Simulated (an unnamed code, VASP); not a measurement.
## One calculation of Co, two programs

Contents of INCAR:

```
ALGO = Normal
EDIFF = 1E-6
ENCUT = 690
GGA = PE
GGA_COMPAT = False
ISIF = 2
ISMEAR = -1
ISPIN = 2
LASPH = True
LCHARG = False
LMAXMIX = 4
LORBIT = 11
LREAL = False
LWAVE = False
MAGMOM = 2 2
NBANDS = 28
NELM = 200
PREC = Accurate
SIGMA = 0.05
```

The input KPOINTS:

```
k-points
0
Gamma
  11 11 6
```

File POSCAR:

```
Co
1.0
    2.3731199071      0.0000000000      0.0000000000
   -1.1865599535      2.0551821257      0.0000000000
    0.0000000000      0.0000000000      4.0211440800
Co
2
Direct
    0.6666666667      0.3333333333      0.7500000000
    0.3333333333      0.6666666667      0.2500000000
```

The input input.yaml:

```yaml
crystal:
  lattice:
    - [2.3731199071, 0.0, 0.0]
    - [-1.1865599535, 2.0551821257, 0.0]
    - [0.0, 0.0, 4.02114408]
  atoms:
    - { symbol: Co, position: [0.6666666667, 0.3333333333, 0.75], spin: 2.0 }
    - { symbol: Co, position: [0.3333333333, 0.6666666667, 0.25], spin: 2.0 }
hamiltonian:
  xc: pbe
  pseudopotentials: { kind: paw }
magnetization:
  spin_polarized: true
kpoints:
  mp_grid: { grid: [11, 11, 6] }
scf:
  occupations: { method: fermi_dirac, width: 0.05 }
output:
  forces: true
  stress: true
  eigenvalues: true
```

Alike in both runs: task single point; functional PBE; k mesh 11 × 11 × 6; occupations fermi-dirac, width 0.05 eV; collinear spin.

```csv
,VASP,unnamed code
version,VASP 6.6.1,unnamed code
potentials or method,"VASP PAW PBE potentials, release 64 (Co_sv)",unnamed-code PAW
plane-wave cutoff (eV),690,420
valence electrons in the cell,34,34
```

The unnamed code gave:

- gap on the k mesh at the Fermi level (eV): none
- pressure (GPa): 28.7
- traceless stress, the component that is largest in VASP (GPa): -14.30
- net moment per atom (μB): 1.55
- size of the moment on the site where the two differ most (μB): 1.61

Q: Estimate VASP's values.

A: gap on the k mesh at the Fermi level (eV): none; pressure (GPa): 26.4; traceless stress, the component that is largest in VASP (GPa): -14.27; net moment per atom (μB): 1.55; size of the moment on the site where the two differ most (μB): 1.61.

Site moments also hang on the region over which each program counts them. A gap of «none» marks a metal or a gap that the smearing closes. The functional is the same, so the differences come from potentials, cutoffs and numerics.

Cost of the runs:

- unnamed code: 3.1 s of wall time on 2 threads of an Arm Neoverse V1, started by `dft run input.yaml --threads 2 --pin off --max-ram 5632MiB --backend cpu --events-out ev --progress --plain --runs-dir out`.

Each run was timed once on a host shared with other jobs, which can slow it. A time includes anything else that the run computed. The unnamed code was a development build.
